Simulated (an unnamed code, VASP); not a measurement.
# Two plane-wave programs on Fe

Contents of INCAR:

```
SYSTEM = Fe
PREC = Accurate ; ENCUT = 520
EDIFF = 1E-6 ; ISMEAR = -1
SIGMA = 0.1 ; LREAL = .FALSE.
LASPH = .TRUE. ; NELM = 150
ALGO = Normal ; ISIF = 2
LWAVE = .FALSE. ; LCHARG = .FALSE.
ISPIN = 2 ; MAGMOM = 2.5 2.5 2.5 2.5 2.5 2.5
LORBIT = 11 ; LMAXMIX = 4
LDIPOL = .TRUE. ; IDIPOL = 3
DIPOL = 0.5 0.5 0.500 ; GGA = PE
NBANDS = 37 ; KPAR = 2
```

The input KPOINTS:

```
regular mesh
0
G
  11 11 1
  0 0 0
```

The input POSCAR:

```
Fe
1.0
    4.0041382692      0.0000000000      0.0000000000
   -2.0020691346      3.4676854614      0.0000000000
    0.0000000000      0.0000000000     20.0867000000
Fe
6
Direct
    0.1666666665      0.3333333335      0.3982733224
    0.5000000005      0.9999999995      0.4389639933
    0.8333333335      0.6666666665      0.4796546643
    0.1666666665      0.3333333335      0.5203453353
    0.5000000005      0.9999999995      0.5610360067
    0.8333333335      0.6666666665      0.6017266776
```

Input for the unnamed code:

```yaml
crystal:
  lattice:
    - [4.0041382692, 0.0, 0.0]
    - [-2.0020691346, 3.4676854614, 0.0]
    - [0.0, 0.0, 20.0867]
  atoms:
    - { symbol: Fe, position: [0.1666666665, 0.3333333335, 0.3982733224], spin: 2.5 }
    - { symbol: Fe, position: [0.5000000005, 0.9999999995, 0.4389639933], spin: 2.5 }
    - { symbol: Fe, position: [0.8333333335, 0.6666666665, 0.4796546643], spin: 2.5 }
    - { symbol: Fe, position: [0.1666666665, 0.3333333335, 0.5203453353], spin: 2.5 }
    - { symbol: Fe, position: [0.5000000005, 0.9999999995, 0.5610360067], spin: 2.5 }
    - { symbol: Fe, position: [0.8333333335, 0.6666666665, 0.6017266776], spin: 2.5 }
magnetization:
  spin_polarized: true
kpoints:
  mp_grid: { grid: [11, 11, 1] }
scf:
  occupations: { method: fermi_dirac, width: 0.1 }
hamiltonian:
  xc: pbe
  pseudopotentials: { kind: paw }
output:
  forces: true
  stress: true
  eigenvalues: true
  populations: true
efield:
  axis: 3
  amplitude: 0
  dipole_correction: true
```

Alike in both runs: task single point; functional PBE; k mesh 11 × 11 × 1; occupations fermi-dirac, width 0.1 eV; collinear spin.

|  | VASP | unnamed code |
| --- | --- | --- |
| version | VASP 6.6.1 | unnamed code |
| potentials or method | VASP PAW PBE potentials, release 64 (Fe) | PAW with the unnamed code's default frozen-core files, scalar-relativistic |
| plane-wave cutoff (eV) | 520 | 420 |
| valence electrons in the cell | 48 | 96 |

The unnamed code gave:

- rms of the force components (eV/Å): 0.256
- net moment per atom (μB): 2.70
- size of the moment on the site where the two differ most (μB): 2.55

Problem. Which values does VASP return?

Solution. rms of the force components (eV/Å): 0.253; net moment per atom (μB): 2.70; size of the moment on the site where the two differ most (μB): 2.53.

Site moments also hang on the region over which each program counts them. Atom by atom the forces differ by 0.014 eV/Å (rms over components). With one functional, cell and mesh, what is left measures potentials, basis and numerics. VASP's potentials hold 48 valence electrons a cell and the unnamed code's 96, so a difference there can come from the potentials and not from the codes.

How long it took:

- unnamed code: 41 s of wall time on 3 threads of an Arm Neoverse V2, started by `dft run input.yaml --threads 3 --pin off --max-ram 9216MiB --backend cpu --events-out ev --progress --plain --runs-dir out`.

Each time is that of a single run on a host shared with other jobs, which can slow it. A time includes anything else that the run computed. The unnamed code was a development build. These times show the scale of the cost.
